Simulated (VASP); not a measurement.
# MgI2 in VASP: notebook

MgI2 is run at these levels: PBE, r2SCAN; tasks: single point.

All numbers are computed with VASP 6.6.1; they aren't measurements. Logs are shortened: lines on timing, memory, paths and dates and some standing lists are left out, and cuts for length are marked.

### Step 1. The cell of the first run

The cell holds a slab with vacuum, 3 atoms: a = 4.189 Å, b = 4.189 Å, c = 30.415 Å, α = 90.00°, β = 90.00°, γ = 120.00°.

### Step 2. Single point, PBE

File INCAR:

```
SYSTEM = MgI2
PREC = Accurate
ENCUT = 520
EDIFF = 1E-7
ISMEAR = 0
SIGMA = 0.01
LREAL = .False.
LASPH = .True.
NELM = 100
ALGO = Normal
ISIF = 2
LWAVE = .False.
LCHARG = .False.
LDIPOL = .True.
IDIPOL = 3
DIPOL = 0.5 0.5 0.296
GGA = PE
NBANDS = 15
```

File KPOINTS:

```
Automatic mesh
0
Gamma
  12 12 1
  0 0 0
```

File POSCAR:

```
MgI2
1.0
    4.1888061969      0.0000000000      0.0000000000
   -2.0944030984      3.6276125780      0.0000000000
    0.0000000000      0.0000000000     30.4147164568
Mg I
1 2
Direct
    0.0000000000      0.0000000000      0.2959093836
    0.3333333333      0.6666666667      0.3506551442
    0.6666666667      0.3333333333      0.2411636230
```

Potentials or basis: VASP PAW PBE potentials, release 64 (Mg, I).

The run is started by

```
$ cat potpaw_PBE.64/Mg/POTCAR potpaw_PBE.64/I/POTCAR > POTCAR
$ mpirun -np 1 vasp_std > vasp.out
```

OUTCAR:

```text
SYSTEM = MgI2
   PREC = Accurate
   ENCUT = 520
   EDIFF = 1E-7
   ISMEAR = 0
   LREAL = .False.
   LASPH = .True.
   NELM = 100
   ISIF = 2
   GGA = PE

 ion  position               nearest neighbor table
   1  0.000  0.000  0.296-   2 2.94   3 2.94   2 2.94   3 2.94   3 2.94   2 2.94
   2  0.333  0.667  0.351-   1 2.94   1 2.94   1 2.94
   3  0.667  0.333  0.241-   1 2.94   1 2.94   1 2.94

  LATTYP: Found a hexagonal cell.
 ALAT       =     4.1888061969
 C/A-ratio  =     7.2609509791

  Lattice vectors:

 A1 = (   4.1888061969,   0.0000000000,   0.0000000000)
 A2 = (  -2.0944030984,   3.6276125780,   0.0000000000)
 A3 = (   0.0000000000,   0.0000000000,  30.4147164568)

Analysis of symmetry for initial positions (statically):
=====================================================================
 Subroutine PRICEL returns:
 Original cell was already a primitive cell.

 Routine SETGRP: Setting up the symmetry group for a
 hexagonal supercell.

 Subroutine GETGRP returns: Found 12 space group operations
 (whereof  6 operations were pure point group operations)
 out of a pool of 24 trial point group operations.

The static configuration has the point symmetry C_3v.
 The point group associated with its full space group is D_3d.

Analysis of symmetry for dynamics (positions and initial velocities):
=====================================================================
 Subroutine PRICEL returns:
 Original cell was already a primitive cell.

 Routine SETGRP: Setting up the symmetry group for a
 hexagonal supercell.

 Subroutine GETGRP returns: Found 12 space group operations
 (whereof  6 operations were pure point group operations)
 out of a pool of 24 trial point group operations.

The dynamic configuration has the point symmetry C_3v.
 The point group associated with its full space group is D_3d.

 Subroutine INISYM returns: Found 12 space group operations
 (whereof  6 operations are pure point group operations),
 and found     1 'primitive' translations

----------------------------------------------------------------------------------------

                                     Primitive cell

  volume of cell :     462.1627

  direct lattice vectors                    reciprocal lattice vectors
     4.188806197  0.000000000  0.000000000     0.238731503  0.137831698  0.000000000
    -2.094403098  3.627612578  0.000000000     0.000000000  0.275663395  0.000000000
     0.000000000  0.000000000 30.414716457     0.000000000  0.000000000  0.032878820

  length of vectors
     4.188806197  4.188806197 30.414716457     0.275663395  0.275663395  0.032878820

  position of ions in fractional coordinates (direct lattice)
     0.000000000  0.000000000  0.295909384
     0.333333333  0.666666667  0.350655144
     0.666666667  0.333333333  0.241163623

  ion indices of the primitive-cell ions
   primitive index   ion index
                 1           1
                 2           2
                 3           3

----------------------------------------------------------------------------------------

 KPOINTS: Automatic mesh

Automatic generation of k-mesh.
 Grid dimensions read from file:
 generate k-points for:   12   12    1

 Generating k-lattice:

  Cartesian coordinates                     Fractional coordinates (reciprocal lattice)
     0.019894292  0.011485975  0.000000000     0.083333333 -0.000000000  0.000000000
     0.000000000  0.022971950  0.000000000     0.000000000  0.083333333  0.000000000
     0.000000000  0.000000000  0.032878820     0.000000000  0.000000000  1.000000000

  Length of vectors
     0.022971950  0.022971950  0.032878820

  Shift w.r.t. Gamma in fractional coordinates (k-lattice)
     0.000000000  0.000000000  0.000000000

 Subroutine IBZKPT returns following result:
 ===========================================

 Found     19 irreducible k-points:

 Following reciprocal coordinates:
            Coordinates               Weight
  0.000000  0.000000  0.000000      1.000000
  0.083333  0.000000  0.000000      6.000000
  0.166667  0.000000  0.000000      6.000000
  0.250000  0.000000  0.000000      6.000000
  0.333333  0.000000  0.000000      6.000000
  0.416667  0.000000  0.000000      6.000000
[... 11 lines left out ...]
  0.333333  0.250000  0.000000     12.000000
  0.333333  0.333333  0.000000      2.000000
   k-points           NKPTS =     19   k-points in BZ     NKDIM =     19   number of bands    NBANDS=     15
   number of dos      NEDOS =    301   number of ions     NIONS =      3
   total plane-waves  NPLWV = 245760
   dimension x,y,z NGX =    32 NGY =   32 NGZ =  240
   dimension x,y,z NGXF=    64 NGYF=   64 NGZF=  480
   ions per type =               1   2
   NGX,Y,Z   is equivalent  to a cutoff of  12.70, 12.70, 13.12 a.u.
   NGXF,Y,Z  is equivalent  to a cutoff of  25.40, 25.40, 26.24 a.u.
 SYSTEM =  MgI2
   PREC   = accura    normal or accurate (medium, high low for compatibility)
   ISTART =      0    job   : 0-new  1-cont  2-samecut
   ICHARG =      2    charge: 1-file 2-atom 10-const
   ISPIN  =      1    spin polarized calculation?
   LNONCOLLINEAR =      F non collinear calculations
   LSORBIT =      F    spin-orbit coupling
   LASPH  =      T    aspherical Exc in radial PAW
   ENCUT  =  520.0 eV  38.22 Ry    6.18 a.u.   7.79  7.79 56.55*2*pi/ulx,y,z
   NELM   =    100;   NELMIN=  2; NELMDL= -5     # of ELM steps
   EDIFF  = 0.1E-06   stopping-criterion for ELM
   LREAL  =      F    real-space projection
   EDIFFG = 0.1E-05   stopping-criterion for IOM
   NSW    =      0    number of steps for IOM
   IBRION =     -1    ionic relax: 0-MD 1-quasi-New 2-CG
   NFREE  =      0    steps in history (QN), initial steepest desc. (CG)
   ISIF   =      2    stress and relaxation
   ISYM   =      2    0-nonsym 1-usesym 2-fastsym
   POTIM  = 0.5000    time-step for ionic-motion
   TEBEG  =    0.0;   TEEND  =   0.0 temperature during run
   PSTRESS=    0.0 pullay stress
   NELECT =      16.0000    total number of electrons
   NUPDOWN=      -1.0000    fix difference up-down
   EMIN   =  10.00;   EMAX   =-10.00  energy-range for DOS
   EFERMI =   0.00;   METHOD = LEGACY
   ISMEAR =     0;   SIGMA  =   0.01  broadening in eV -4-tet -1-fermi 0-gaus
   EFERMI_NEDOS =   21; number of points for ismear=-14 and -15
   IALGO  =     38    algorithm
   IMIX   =      4    mixing-type and parameters
     AMIX     =   0.40;   BMIX     =  1.00
     AMIX_MAG =   1.60;   BMIX_MAG =  1.00
  volume/ion in A,a.u.               =     154.05      1039.61
  Fermi-wavevector in a.u.,A,eV,Ry     =   0.533560  1.008282  3.873390  0.284686
  Thomas-Fermi vector in A             =   1.557563
   LORBIT       =      0    0 simple, 1 ext, 2 COOP (PROOUT), +10 PAW based schemes
   GGA     = PE    functional components
   LHFCALC =     F    Hartree Fock is set to
   AEXX    =    0.0000 exact exchange contribution
   IVDW    =     0    specifies the selected vdW correction
   LEPSILON=     F    determine dielectric tensor
   LRPA    =     F    only Hartree local field effects (RPA)
 non-spin polarized calculation
 Gauss-broadening in eV      SIGMA  =   0.01
  energy-cutoff  :      520.00
  volume of cell :      462.16
 maximum number of plane-waves:     12510
 NGX is ok and might be reduce to    32
   NGX = 15   NGY = 15   NGZ =113

 dipolmoment           0.000000      0.000000      0.000000 electrons x Angstroem

 number of electron      15.9999999 magnetization

 dipolmoment           0.000000      0.000000     -0.000000 electrons x Angstroem

 Free energy of the ion-electron system (eV)
  ---------------------------------------------------
  ext. energy  EPLUGINS =         0.00000000
  ---------------------------------------------------
  free energy    TOTEN  =        -7.73237165 eV

  energy without entropy =       -7.73237165  energy(sigma->0) =       -7.73237165

 E-fermi :  -4.4845     XC(G=0):  -2.1396

 val. band max:       -4.5403695194   @ k =   0.0000   0.0000   0.0000
 cond. band min:      -0.8845091558   @ k =   0.5000   0.0000   0.0000
 fundamental gap:      3.6558603636
 Fermi energy:        -4.4845108686

 k-point     1 :       0.0000    0.0000    0.0000
  band No.  band energies     occupation
      1     -16.3215      2.00000
      2     -15.7974      2.00000
      3      -7.4346      2.00000
      4      -5.1216      2.00000
      5      -4.8178      2.00000
      6      -4.8178      2.00000
      7      -4.5404      2.00000
      8      -4.5404      2.00000
      9      -0.5159      0.00000
     10       0.3657      0.00000
     11       1.5175      0.00000
     12       1.5694      0.00000
     13       2.0040      0.00000
     14       2.1538      0.00000
     15       2.1538      0.00000

 k-point     2 :       0.0833    0.0000    0.0000
  band No.  band energies     occupation
      1     -16.2881      2.00000
      2     -15.7773      2.00000
      3      -7.4047      2.00000
      4      -5.2473      2.00000
      5      -4.9664      2.00000
      6      -4.9057      2.00000
      7      -4.7641      2.00000
      8      -4.5518      2.00000
      9      -0.2655      0.00000
     10       0.6493      0.00000
     11       1.5009      0.00000
     12       1.5554      0.00000
     13       2.0073      0.00000
     14       2.1892      0.00000
     15       2.2807      0.00000

 k-point     3 :       0.1667    0.0000    0.0000
  band No.  band energies     occupation
      1     -16.1929      2.00000
      2     -15.7224      2.00000
      3      -7.3365      2.00000
      4      -5.8212      2.00000
      5      -5.2801      2.00000
      6      -5.1030      2.00000
      7      -4.9909      2.00000
      8      -4.6145      2.00000
      9       0.1226      0.00000
     10       0.9419      0.00000
     11       1.6172      0.00000
     12       1.6244      0.00000
     13       2.2210      0.00000
     14       2.4053      0.00000
     15       2.5868      0.00000

 k-point     4 :       0.2500    0.0000    0.0000
  band No.  band energies     occupation
      1     -16.0519      2.00000
      2     -15.6489      2.00000
      3      -7.3222      2.00000
      4      -6.4761      2.00000
      5      -5.7464      2.00000
      6      -5.3242      2.00000
      7      -5.0010      2.00000
      8      -4.7241      2.00000
      9      -0.0442      0.00000
     10       0.9983      0.00000
     11       1.6290      0.00000
     12       2.1597      0.00000
     13       2.4722      0.00000
     14       2.6815      0.00000
     15       2.8636      0.00000
[... 217 lines left out ...]
 k-point    17 :       0.2500    0.2500    0.0000
  band No.  band energies     occupation
      1     -15.7081      2.00000
      2     -15.5275      2.00000
      3      -7.6028      2.00000
      4      -6.9862      2.00000
      5      -6.5139      2.00000
      6      -5.8865      2.00000
      7      -5.4739      2.00000
      8      -5.0037      2.00000
      9      -0.0037      0.00000
     10       1.5807      0.00000
     11       2.3025      0.00000
     12       2.7892      0.00000
     13       2.9604      0.00000
     14       3.1942      0.00000
     15       3.3422      0.00000

 k-point    18 :       0.3333    0.2500    0.0000
  band No.  band energies     occupation
      1     -15.6163      2.00000
      2     -15.5282      2.00000
      3      -7.6565      2.00000
      4      -7.0009      2.00000
      5      -6.6917      2.00000
      6      -6.1594      2.00000
      7      -5.3541      2.00000
      8      -5.1113      2.00000
      9      -0.0934      0.00000
     10       1.8114      0.00000
     11       2.1396      0.00000
     12       2.7194      0.00000
     13       3.1494      0.00000
     14       3.8013      0.00000
     15       3.9000      0.00000

 k-point    19 :       0.3333    0.3333    0.0000
  band No.  band energies     occupation
      1     -15.5556      2.00000
      2     -15.5556      2.00000
      3      -7.5896      2.00000
      4      -6.8908      2.00000
      5      -6.8908      2.00000
      6      -6.3757      2.00000
      7      -5.2301      2.00000
      8      -5.2301      2.00000
      9      -0.0698      0.00000
     10       1.9875      0.00000
     11       1.9875      0.00000
     12       3.3920      0.00000
     13       3.5645      0.00000
     14       3.8238      0.00000
     15       3.8238      0.00000

------------------------ aborting loop because EDIFF is reached ----------------------------------------

 vacuum level on the upper side and lower side of the slab       (xc-potential included)        -0.009        -0.009

  FORCE on cell =-STRESS in cart. coord.  units (eV):
  Direction    XX          YY          ZZ          XY          YZ          ZX
  --------------------------------------------------------------------------------------
  -------------------------------------------------------------------------------------
  Total        0.1990136      0.1990136      0.1945684      0.0000000      0.0000000      0.0000000
  in kB        0.6899193      0.6899193      0.6745093      0.0000000      0.0000000      0.0000000
  external PRESSURE =       0.6847826 kB  Pullay stress =       0.0000000 kB

 VOLUME and BASIS-vectors are now :
 -----------------------------------------------------------------------------
  energy-cutoff  :      520.00
  volume of cell :      462.16
      direct lattice vectors                 reciprocal lattice vectors
     4.188806197  0.000000000  0.000000000     0.238731503  0.137831698  0.000000000
    -2.094403098  3.627612578  0.000000000     0.000000000  0.275663395  0.000000000
     0.000000000  0.000000000 30.414716457     0.000000000  0.000000000  0.032878820

 POSITION                                       TOTAL-FORCE (eV/Angst)
 -----------------------------------------------------------------------------------
      0.00000      0.00000      9.00000         0.000000      0.000000      0.000000
     -0.00000      2.41841     10.66508        -0.000000      0.000000      0.058907
      2.09440      1.20920      7.33492         0.000000     -0.000000     -0.058907
 -----------------------------------------------------------------------------------
    total drift:                                0.000000     -0.000000     -0.000002

  FREE ENERGIE OF THE ION-ELECTRON SYSTEM (eV)
  ---------------------------------------------------
  free  energy   TOTEN  =        -7.7323716483 eV

  energy  without entropy=       -7.7323716483  energy(sigma->0) =       -7.73237165

 vacuum level on the upper side and lower side of the slab         1.901         1.901
```

Wall time 2.5 min (1 thread of AMD EPYC 7R13 (Zen 3), shared host); peak memory 0.58 GiB.

Results:

```
Free energy            : -7.7324 eV
Largest force          : 0.059 eV/Å
Band gap on the k mesh : 3.66 eV, indirect (least direct gap 4.02 eV)
```

Forces on the atoms (eV/Å):
```
Mg   0.000  0.000  0.000
I    0.000  0.000  0.059
I    0.000  0.000 -0.059
```

Levels at points of the mesh, in eV from the valence-band top:
```tsv
k point	band 4	band 5	band 6	band 7	band 8	band 9	band 10	band 11	band 12	band 13
(0.00, 0.00, 0.00)	-0.58	-0.28	-0.28	0.00	0.00	4.02	4.91	6.06	6.11	6.54
(0.50, 0.00, 0.00)	-2.77	-1.29	-1.14	-0.64	-0.42	3.66	5.50	5.76	6.67	7.45
```

Caveat: spin-orbit coupling is left out, which moves the levels of the heavy elements.

### Step 3. Single point, r2SCAN

POSCAR is that of step 2.

File INCAR.step1:

```
PREC = Accurate
ENCUT = 520
ISMEAR = 0
SIGMA = 0.01
LREAL = False
LASPH = True
NELM = 80
LDIPOL = True
IDIPOL = 3
DIPOL = 0.5 0.5 0.296
NBANDS = 15
GGA = PE
ALGO = Normal
EDIFF = 1E-4
LWAVE = True
LCHARG = False
```

File INCAR.step2:

```
PREC = Accurate
ENCUT = 520
EDIFF = 1E-6
ISMEAR = 0
SIGMA = 0.01
LREAL = False
LASPH = True
NELM = 80
ALGO = Normal
ISIF = 2
LWAVE = False
LCHARG = True
LDIPOL = True
IDIPOL = 3
DIPOL = 0.5 0.5 0.296
METAGGA = R2SCAN
LMIXTAU = True
LELF = True
LVHAR = True
LVACPOTAV = True
NBANDS = 15
ISTART = 1
```

File KPOINTS:

```
regular mesh
0
Gamma
  12 12 1
```

Potentials or basis: VASP PAW PBE potentials, release 64 (Mg, I).

The run is started by

```
$ cat potpaw_PBE.64/Mg/POTCAR potpaw_PBE.64/I/POTCAR > POTCAR
$ cp INCAR.step1 INCAR
$ mpirun -np 1 vasp_std > vasp.out
$ cp INCAR.step2 INCAR
$ mpirun -np 1 vasp_std > vasp.out
```

Run time: 11 min. Hardware: 1 thread of AMD EPYC 7R13 (Zen 3), shared host; peak memory 0.65 GiB.

It converged, with:

* Free energy: -56.8995 eV
* Largest force: 0.021 eV/Å
* Band gap on the k mesh: 4.27 eV, indirect (least direct gap 4.70 eV)
* Ionisation potential of the upper face: 6.79 eV

Forces on the atoms (eV/Å):
```
Mg   0.000  0.000  0.000
I    0.000  0.000 -0.021
I    0.000  0.000  0.021
```

Levels at points of the mesh, in eV from the valence-band top:
```tsv
k point	band 4	band 5	band 6	band 7	band 8	band 9	band 10	band 11	band 12	band 13
(0.00, 0.00, 0.00)	-0.58	-0.29	-0.29	0.00	0.00	4.86	5.61	6.75	6.77	7.01
(0.50, 0.00, 0.00)	-2.81	-1.30	-1.17	-0.65	-0.43	4.27	6.17	6.35	7.33	8.10
```

Caveat: the PAW data sets were made with another functional, which shifts forces and pressure a little; spin-orbit coupling is left out, which moves the levels of the heavy elements.
